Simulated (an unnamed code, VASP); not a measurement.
**Al3B2W in VASP and in the unnamed code**

```
CELL_PARAMETERS angstrom
2.96839 -0.00004 0.00071
-1.48423 2.57066 -0.00043
0.00381 0.00002 19.90878
ATOMIC_POSITIONS crystal
Al 0.99968 0.99987 0.41271
Al 0.99982 0.00001 0.91271
Al 0.33310 0.66658 0.19147
Al 0.33325 0.66681 0.69147
Al 0.66640 0.33317 0.30395
Al 0.66657 0.33340 0.80394
B 0.33360 0.66673 0.49868
B 0.33355 0.66663 0.99867
B 0.66688 0.33331 0.00095
B 0.66692 0.33341 0.50094
W 0.00009 0.99998 0.08226
W 0.00014 0.00010 0.58226
```

Change from the starting cell: cell x2, atoms moved at random (sigma 0.1 Å) and cell strained at random (1.5 %), then relaxed without symmetry.

Alike in both runs: functional PBE; k mesh 12 × 12 × 1; occupations gaussian, width 0.2 eV; no spin polarisation.

The unnamed code relaxed the structure, and its values are those at the end. VASP's run is a single point on that final structure, the one shown.

```csv
,VASP,unnamed code
version,VASP 6.6.1,unnamed code
potentials or method,"VASP PAW PBE potentials, release 64 (Al, B, W_sv)","scalar-relativistic, plane waves, PAW"
plane-wave cutoff (eV),500,420
valence electrons in the cell,58,58
```

VASP gave:

```
gap on the k mesh at the Fermi level (eV) : none
pressure (GPa)                            : 0.1
rms of the force components (eV/Å)        : 0.011
```

Q: What did the unnamed code give for the same quantities?

A: gap on the k mesh at the Fermi level (eV): none; pressure (GPa): 0.0; rms of the force components (eV/Å): 0.001.

A gap of «none» marks a metal or a gap that the smearing closes.

Neither program's run includes spin-orbit coupling.

Run times:

|  | VASP | unnamed code |
| --- | --- | --- |
| wall time | not given | 5.2 min |
| run on | 1 core | 1 thread |
| processor | virtual AMD Turin | Arm Neoverse V2 |
| launch command | `mpirun -np 1 vasp_std > vasp.out` | `dft run input.yaml --threads 1 --pin off --max-ram 2560MiB --backend cpu --events-out ev --progress --plain --runs-dir out` |

Each time is that of a single run on a shared host, so it is rough. The unnamed code's time covers its whole relaxation, of 7 steps. The unnamed code was a development build. These times show the scale of the cost.
